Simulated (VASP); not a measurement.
# MnSi (P2_13) in VASP: notebook

Runs on MnSi. Level: PBE. Tasks: single point, relaxation of cell and atoms.

Everything below comes from runs of VASP 6.6.1. Logs are shortened: lines on timing, memory, paths and dates and some standing lists are left out, and cuts for length are marked.

### Step 1. The cell of the first run

Symmetry: P2_13, No. 198, cubic system. The conventional cell has a = 4.498 Å, b = 4.498 Å, c = 4.498 Å, α = 90.00°, β = 90.00°, γ = 90.00°. Mn (site symmetry 3) has 7 Si at 2.27 to 2.51 Å and 6 Mn at 2.76 Å within 3.0 Å. Si (site symmetry 3) has 7 Mn at 2.27 to 2.51 Å and 6 Si at 2.78 Å within 3.0 Å.

### Step 2. Single point, PBE

Input file INCAR:

```
PREC     = Accurate       # precision mode
ENCUT    = 520            # plane-wave cutoff, eV
EDIFF    = 1E-6           # SCF threshold, eV
ISMEAR   = 0              # smearing method
SIGMA    = 0.1            # smearing width, eV
LREAL    = False          # projectors in reciprocal space
LASPH    = True           # aspherical terms in the spheres
NELM     = 100            # most SCF steps
ALGO     = Normal         # electronic algorithm
ISIF     = 2              # what is computed and relaxed
LWAVE    = False          # write WAVECAR
LCHARG   = False          # write CHGCAR
GGA      = PE             # functional
NBANDS   = 44             # bands
```

Input file KPOINTS:

```
Automatic mesh
0
Gamma
  8 8 8
```

Input file POSCAR:

```
MnSi
1.0
    4.4977146165      0.0000000000      0.0000000000
    0.0000000000      4.4977146165      0.0000000000
    0.0000000000      0.0000000000      4.4977146165
Mn Si
4 4
Direct
    0.3628419311      0.1371580689      0.8628419311
    0.1371580689      0.8628419311      0.3628419311
    0.8628419311      0.3628419311      0.1371580689
    0.6371580689      0.6371580689      0.6371580689
    0.6543870425      0.8456129575      0.1543870425
    0.8456129575      0.1543870425      0.6543870425
    0.1543870425      0.6543870425      0.8456129575
    0.3456129575      0.3456129575      0.3456129575
```

Potentials or basis: VASP PAW PBE potentials, release 64 (Mn_pv, Si).

Run with:

```bash
$ cat potpaw_PBE.64/Mn_pv/POTCAR potpaw_PBE.64/Si/POTCAR > POTCAR
$ mpirun -np 1 vasp_std > vasp.out
```

OUTCAR:

```text
PREC = Accurate
   ENCUT = 520
   EDIFF = 1E-6
   ISMEAR = 0
   LREAL = False
   LASPH = True
   NELM = 100
   ISIF = 2
   GGA = PE

 ion  position               nearest neighbor table
   1  0.363  0.137  0.863-   5 2.27   6 2.37   7 2.37   8 2.37   7 2.51   8 2.51   6 2.51   2 2.76
                             2 2.76   3 2.76   4 2.76   3 2.76   4 2.76
   2  0.137  0.863  0.363-   6 2.27   5 2.37   7 2.37   8 2.37   5 2.51   7 2.51   8 2.51   1 2.76
                             1 2.76   3 2.76   3 2.76   4 2.76   4 2.76
   3  0.863  0.363  0.137-   7 2.27   6 2.37   5 2.37   8 2.37   6 2.51   5 2.51   8 2.51   1 2.76
                             4 2.76   2 2.76   2 2.76   1 2.76   4 2.76
   4  0.637  0.637  0.637-   8 2.27   6 2.37   7 2.37   5 2.37   6 2.51   5 2.51   7 2.51   2 2.76
                             3 2.76   1 2.76   3 2.76   1 2.76   2 2.76
   5  0.654  0.846  0.154-   1 2.27   2 2.37   3 2.37   4 2.37   3 2.51   4 2.51   2 2.51   6 2.78
                             6 2.78   8 2.78   8 2.78   7 2.78   7 2.78
   6  0.846  0.154  0.654-   2 2.27   1 2.37   3 2.37   4 2.37   1 2.51   3 2.51   4 2.51   5 2.78
                             5 2.78   8 2.78   7 2.78   7 2.78   8 2.78
   7  0.154  0.654  0.846-   3 2.27   2 2.37   1 2.37   4 2.37   2 2.51   1 2.51   4 2.51   8 2.78
                             8 2.78   5 2.78   6 2.78   6 2.78   5 2.78
   8  0.346  0.346  0.346-   4 2.27   2 2.37   3 2.37   1 2.37   2 2.51   1 2.51   3 2.51   7 2.78
                             7 2.78   5 2.78   6 2.78   5 2.78   6 2.78

  LATTYP: Found a simple cubic cell.
 ALAT       =     4.4977146165

  Lattice vectors:

 A1 = (   4.4977146165,   0.0000000000,   0.0000000000)
 A2 = (   0.0000000000,   4.4977146165,   0.0000000000)
 A3 = (   0.0000000000,   0.0000000000,   4.4977146165)

Analysis of symmetry for initial positions (statically):
=====================================================================
 Subroutine PRICEL returns:
 Original cell was already a primitive cell.

 Routine SETGRP: Setting up the symmetry group for a
 simple cubic supercell.

 Subroutine GETGRP returns: Found 12 space group operations
 (whereof  3 operations were pure point group operations)
 out of a pool of 48 trial point group operations.

The static configuration has the point symmetry C_3 .
 The point group associated with its full space group is T   .

Analysis of symmetry for dynamics (positions and initial velocities):
=====================================================================
 Subroutine PRICEL returns:
 Original cell was already a primitive cell.

 Routine SETGRP: Setting up the symmetry group for a
 simple cubic supercell.

 Subroutine GETGRP returns: Found 12 space group operations
 (whereof  3 operations were pure point group operations)
 out of a pool of 48 trial point group operations.

The dynamic configuration has the point symmetry C_3 .
 The point group associated with its full space group is T   .

 Subroutine INISYM returns: Found 12 space group operations
 (whereof  3 operations are pure point group operations),
 and found     1 'primitive' translations

----------------------------------------------------------------------------------------

                                     Primitive cell

  volume of cell :      90.9862

  direct lattice vectors                    reciprocal lattice vectors
     4.497714616  0.000000000  0.000000000     0.222335138  0.000000000  0.000000000
     0.000000000  4.497714616  0.000000000     0.000000000  0.222335138  0.000000000
     0.000000000  0.000000000  4.497714616     0.000000000  0.000000000  0.222335138

  length of vectors
     4.497714616  4.497714616  4.497714616     0.222335138  0.222335138  0.222335138

  position of ions in fractional coordinates (direct lattice)
     0.362841931  0.137158069  0.862841931
     0.137158069  0.862841931  0.362841931
     0.862841931  0.362841931  0.137158069
     0.637158069  0.637158069  0.637158069
     0.654387042  0.845612958  0.154387042
     0.845612958  0.154387042  0.654387042
     0.154387042  0.654387042  0.845612958
     0.345612958  0.345612958  0.345612958

  ion indices of the primitive-cell ions
   primitive index   ion index
                 1           1
                 2           2
                 3           3
                 4           4
                 5           5
                 6           6
                 7           7
                 8           8

----------------------------------------------------------------------------------------

 KPOINTS: Automatic mesh

Automatic generation of k-mesh.
 Grid dimensions read from file:
 generate k-points for:    8    8    8

 Generating k-lattice:

  Cartesian coordinates                     Fractional coordinates (reciprocal lattice)
     0.027791892  0.000000000  0.000000000     0.125000000  0.000000000  0.000000000
     0.000000000  0.027791892  0.000000000     0.000000000  0.125000000  0.000000000
     0.000000000  0.000000000  0.027791892     0.000000000  0.000000000  0.125000000

  Length of vectors
     0.027791892  0.027791892  0.027791892

  Shift w.r.t. Gamma in fractional coordinates (k-lattice)
     0.000000000  0.000000000  0.000000000

 Subroutine IBZKPT returns following result:
 ===========================================

 Found     45 irreducible k-points:

 Following reciprocal coordinates:
            Coordinates               Weight
  0.000000  0.000000  0.000000      1.000000
  0.125000  0.000000  0.000000      6.000000
  0.250000  0.000000  0.000000      6.000000
  0.375000  0.000000  0.000000      6.000000
  0.500000  0.000000  0.000000      3.000000
  0.125000  0.125000  0.000000     12.000000
[... 16 lines left out ...]
  0.250000  0.125000  0.125000     24.000000
  0.375000  0.125000  0.125000     24.000000
 [... further k-points ...]
   k-points           NKPTS =     45   k-points in BZ     NKDIM =     45   number of bands    NBANDS=     44
   number of dos      NEDOS =    301   number of ions     NIONS =      8
   total plane-waves  NPLWV =  46656
   dimension x,y,z NGX =    36 NGY =   36 NGZ =   36
   dimension x,y,z NGXF=    72 NGYF=   72 NGZF=   72
   ions per type =               4   4
   NGX,Y,Z   is equivalent  to a cutoff of  13.31, 13.31, 13.31 a.u.
   NGXF,Y,Z  is equivalent  to a cutoff of  26.61, 26.61, 26.61 a.u.
 SYSTEM =  unknown system
   PREC   = accura    normal or accurate (medium, high low for compatibility)
   ISTART =      0    job   : 0-new  1-cont  2-samecut
   ICHARG =      2    charge: 1-file 2-atom 10-const
   ISPIN  =      1    spin polarized calculation?
   LNONCOLLINEAR =      F non collinear calculations
   LSORBIT =      F    spin-orbit coupling
   LASPH  =      T    aspherical Exc in radial PAW
   ENCUT  =  520.0 eV  38.22 Ry    6.18 a.u.   8.36  8.36  8.36*2*pi/ulx,y,z
   NELM   =    100;   NELMIN=  2; NELMDL= -5     # of ELM steps
   EDIFF  = 0.1E-05   stopping-criterion for ELM
   LREAL  =      F    real-space projection
   EDIFFG = 0.1E-04   stopping-criterion for IOM
   NSW    =      0    number of steps for IOM
   IBRION =     -1    ionic relax: 0-MD 1-quasi-New 2-CG
   NFREE  =      0    steps in history (QN), initial steepest desc. (CG)
   ISIF   =      2    stress and relaxation
   ISYM   =      2    0-nonsym 1-usesym 2-fastsym
   POTIM  = 0.5000    time-step for ionic-motion
   TEBEG  =    0.0;   TEEND  =   0.0 temperature during run
   PSTRESS=    0.0 pullay stress
   NELECT =      68.0000    total number of electrons
   NUPDOWN=      -1.0000    fix difference up-down
   EMIN   =  10.00;   EMAX   =-10.00  energy-range for DOS
   EFERMI =   0.00;   METHOD = LEGACY
   ISMEAR =     0;   SIGMA  =   0.10  broadening in eV -4-tet -1-fermi 0-gaus
   EFERMI_NEDOS =   21; number of points for ismear=-14 and -15
   IALGO  =     38    algorithm
   IMIX   =      4    mixing-type and parameters
     AMIX     =   0.40;   BMIX     =  1.00
     AMIX_MAG =   1.60;   BMIX_MAG =  1.00
  volume/ion in A,a.u.               =      11.37        76.75
  Fermi-wavevector in a.u.,A,eV,Ry     =   1.485659  2.807489 30.030557  2.207184
  Thomas-Fermi vector in A             =   2.599043
   LORBIT       =      0    0 simple, 1 ext, 2 COOP (PROOUT), +10 PAW based schemes
   GGA     = PE    functional components
   LHFCALC =     F    Hartree Fock is set to
   AEXX    =    0.0000 exact exchange contribution
   IVDW    =     0    specifies the selected vdW correction
   LEPSILON=     F    determine dielectric tensor
   LRPA    =     F    only Hartree local field effects (RPA)
 non-spin polarized calculation
 Gauss-broadening in eV      SIGMA  =   0.10
  energy-cutoff  :      520.00
  volume of cell :       90.99
 maximum number of plane-waves:      2469
 NGX is ok and might be reduce to    36
   NGX = 17   NGY = 17   NGZ = 17

 number of electron      68.0000038 magnetization

 Free energy of the ion-electron system (eV)
  ---------------------------------------------------
  ext. energy  EPLUGINS =         0.00000000
  ---------------------------------------------------
  free energy    TOTEN  =       -61.22384436 eV

  energy without entropy =      -61.17281406  energy(sigma->0) =      -61.19832921

 E-fermi :  11.2337     XC(G=0): -12.8945

 val. band max:       11.2307776400   @ k =   0.2500   0.0000   0.0000
 cond. band min:      11.2432805593   @ k =  -0.1250   0.3750   0.0000
 fundamental gap:      0.0125029193
 Fermi energy:        11.2336707763

 k-point     1 :       0.0000    0.0000    0.0000
  band No.  band energies     occupation
      1     -36.5437      2.00000
      2     -36.5437      2.00000
      3     -36.5437      2.00000
      4     -36.5004      2.00000
      5     -36.5004      2.00000
      6     -36.5004      2.00000
[... 36 lines left out ...]
     43      15.2700      0.00000
     44      15.2700      0.00000

 k-point     2 :       0.1250    0.0000    0.0000
  band No.  band energies     occupation
      1     -36.5559      2.00000
      2     -36.5467      2.00000
      3     -36.5294      2.00000
      4     -36.5108      2.00000
      5     -36.5033      2.00000
      6     -36.4856      2.00000
[... 1026 lines left out ...]
 k-point    24 :       0.3750    0.1250    0.1250
  band No.  band energies     occupation
      1     -36.5682      2.00000
      2     -36.5593      2.00000
      3     -36.5221      2.00000
      4     -36.5109      2.00000
      5     -36.5003      2.00000
      6     -36.4756      2.00000
[... 36 lines left out ...]
     43      15.1583      0.00000
     44      15.5133      0.00000

 [... further k-points ...]
[... 5 lines left out ...]
  --------------------------------------------------------------------------------------
  -------------------------------------------------------------------------------------
  Total       -0.0247832     -0.0247832     -0.0247832      0.0000000      0.0000000      0.0000000
  in kB       -0.4364071     -0.4364071     -0.4364071      0.0000000      0.0000000      0.0000000
  external PRESSURE =      -0.4364071 kB  Pullay stress =       0.0000000 kB

 VOLUME and BASIS-vectors are now :
 -----------------------------------------------------------------------------
  energy-cutoff  :      520.00
  volume of cell :       90.99
      direct lattice vectors                 reciprocal lattice vectors
     4.497714616  0.000000000  0.000000000     0.222335138  0.000000000  0.000000000
     0.000000000  4.497714616  0.000000000     0.000000000  0.222335138  0.000000000
     0.000000000  0.000000000  4.497714616     0.000000000  0.000000000  0.222335138

 POSITION                                       TOTAL-FORCE (eV/Angst)
 -----------------------------------------------------------------------------------
      1.63196      0.61690      3.88082        -0.007581      0.007581     -0.007581
      0.61690      3.88082      1.63196         0.007581     -0.007581     -0.007581
      3.88082      1.63196      0.61690        -0.007581     -0.007581      0.007581
      2.86576      2.86576      2.86576         0.007581      0.007581      0.007581
      2.94325      3.80333      0.69439         0.000133     -0.000133      0.000133
      3.80333      0.69439      2.94325        -0.000133      0.000133      0.000133
      0.69439      2.94325      3.80333         0.000133      0.000133     -0.000133
      1.55447      1.55447      1.55447        -0.000133     -0.000133     -0.000133
 -----------------------------------------------------------------------------------
    total drift:                               -0.000001     -0.000001      0.000000

  FREE ENERGIE OF THE ION-ELECTRON SYSTEM (eV)
  ---------------------------------------------------
  free  energy   TOTEN  =       -61.2238443587 eV

  energy  without entropy=      -61.1728140575  energy(sigma->0) =      -61.19832921
```

Run time: 74 s. Hardware: 1 thread of Intel Xeon 6975P-C (Granite Rapids), shared host; peak memory 0.28 GiB.

Results:

```yaml
Free_energy: -61.2238 eV
Pressure: 0.0 GPa
Largest_force: 0.013 eV/Å
Band_gap_on_the_k_mesh: zero (bands 34 and 35 overlap by 0.49 eV)
```

Forces on the atoms (eV/Å):
```
Mn  -0.008  0.008 -0.008
Mn   0.008 -0.008 -0.008
Mn  -0.008 -0.008  0.008
Mn   0.008  0.008  0.008
Si   0.000  0.000  0.000
Si   0.000  0.000  0.000
Si   0.000  0.000  0.000
Si   0.000  0.000  0.000
```

Caveat: the run has no spin polarisation. Spin polarisation is off, so any magnetic state and its effect on volume and gap are missing.

### Step 3. Relaxation of cell and atoms, PBE

This run uses another cell than the first one, of 11.27 Å³/atom.

Input file INCAR:

```
SYSTEM = MnSi
  PREC = Accurate
  ENCUT = 600
  EDIFF = 1E-7
  ISMEAR = 0
  SIGMA = 0.1
  LREAL = .FALSE.
  LASPH = .TRUE.
  NELM = 60
  ALGO = Normal
  ISIF = 3
  LWAVE = .FALSE.
  LCHARG = .FALSE.
  GGA = PE
  IBRION = 2
  NSW = 100
  EDIFFG = -0.002
```

Input file KPOINTS:

```
Automatic mesh
0
G
  8 8 8
  0 0 0
```

Input file POSCAR:

```
MnSi
1.0
    4.4842451800      0.0000000000      0.0000000000
    0.0000000000      4.4842451800      0.0000000000
    0.0000000000      0.0000000000      4.4842451800
Mn Si
4 4
Direct
    0.3635403900      0.1364596100      0.8635403900
    0.1364596100      0.8635403900      0.3635403900
    0.8635403900      0.3635403900      0.1364596100
    0.6364596100      0.6364596100      0.6364596100
    0.6542152300      0.8457847700      0.1542152300
    0.8457847700      0.1542152300      0.6542152300
    0.1542152300      0.6542152300      0.8457847700
    0.3457847700      0.3457847700      0.3457847700
```

Potentials or basis: VASP PAW PBE potentials, release 64 (Mn_pv, Si).

Run with:

```bash
$ cat potpaw_PBE.64/Mn_pv/POTCAR potpaw_PBE.64/Si/POTCAR > POTCAR
$ mpirun -np 1 vasp_std > vasp.out
```

It took 5.1 min on 1 thread of Intel Xeon 6975P-C (Granite Rapids), shared host; peak memory 0.31 GiB.

The run converged. Its results:

```
Free energy                           : -61.2231 eV
Relaxed volume                        : 11.37 Å³/atom
Relaxed cell                          : a = 4.497 Å, b = 4.497 Å, c = 4.497 Å, α = 90.00°, β = 90.00°, γ = 90.00°
Space group after relaxing (to 0.1 Å) : P2_13 (No. 198)
Energy gained by relaxing             : 0.9 meV/atom
Ionic steps                           : 8
Pressure after relaxing               : 0.0 GPa
Band gap on the k mesh                : zero (bands 34 and 35 overlap by 0.49 eV)
```

Step by step:
```
step  energy change (eV)  largest force (eV/Å)  pressure (GPa)  volume (Å³)
   1              0.0000                0.1434            2.15        90.17
   2              0.0040                0.0578           -2.87        92.16
   3             -0.0066                0.0516           -0.12        91.04
   4             -0.0070                0.0133           -0.03        90.97
   5             -0.0070                0.0078            0.00        90.96
   6             -0.0070                0.0083           -0.01        90.96
   7             -0.0070                0.0026            0.01        90.95
   8             -0.0070                0.0006            0.00        90.95
```

Final structure:
```cif
data_structure
_symmetry_space_group_name_H-M 'P 1'
_symmetry_Int_Tables_number 1
_cell_length_a 4.4971
_cell_length_b 4.4971
_cell_length_c 4.4971
_cell_angle_alpha 90.000
_cell_angle_beta 90.000
_cell_angle_gamma 90.000
_cell_volume 90.95
loop_
_atom_site_label
_atom_site_type_symbol
_atom_site_fract_x
_atom_site_fract_y
_atom_site_fract_z
_atom_site_occupancy
Mn1 Mn 0.36272 0.13728 0.86272 1
Mn2 Mn 0.13728 0.86272 0.36272 1
Mn3 Mn 0.86272 0.36272 0.13728 1
Mn4 Mn 0.63728 0.63728 0.63728 1
Si1 Si 0.65438 0.84562 0.15438 1
Si2 Si 0.84562 0.15438 0.65438 1
Si3 Si 0.15438 0.65438 0.84562 1
Si4 Si 0.34562 0.34562 0.34562 1
```

Levels at points of the mesh, in eV from the Fermi level:
```csv
k point,band 30,band 31,band 32,band 33,band 34,band 35,band 36,band 37,band 38,band 39
"(0.00, 0.00, 0.00)",-1.62,-1.62,0.20,0.20,0.20,0.37,0.37,1.27,1.27,1.27
"(0.50, 0.00, 0.00)",-1.49,-0.79,-0.79,0.03,0.03,0.45,0.45,0.75,0.75,2.25
"(0.50, 0.50, 0.00)",-0.99,-0.84,-0.84,-0.59,-0.59,0.04,0.04,1.20,1.20,1.72
"(0.50, 0.50, 0.50)",-0.40,-0.40,-0.40,-0.16,-0.16,-0.16,-0.16,1.03,1.03,1.03
```

Caveat: the run has no spin polarisation. Spin polarisation is off, so any magnetic state and its effect on volume and gap are missing.
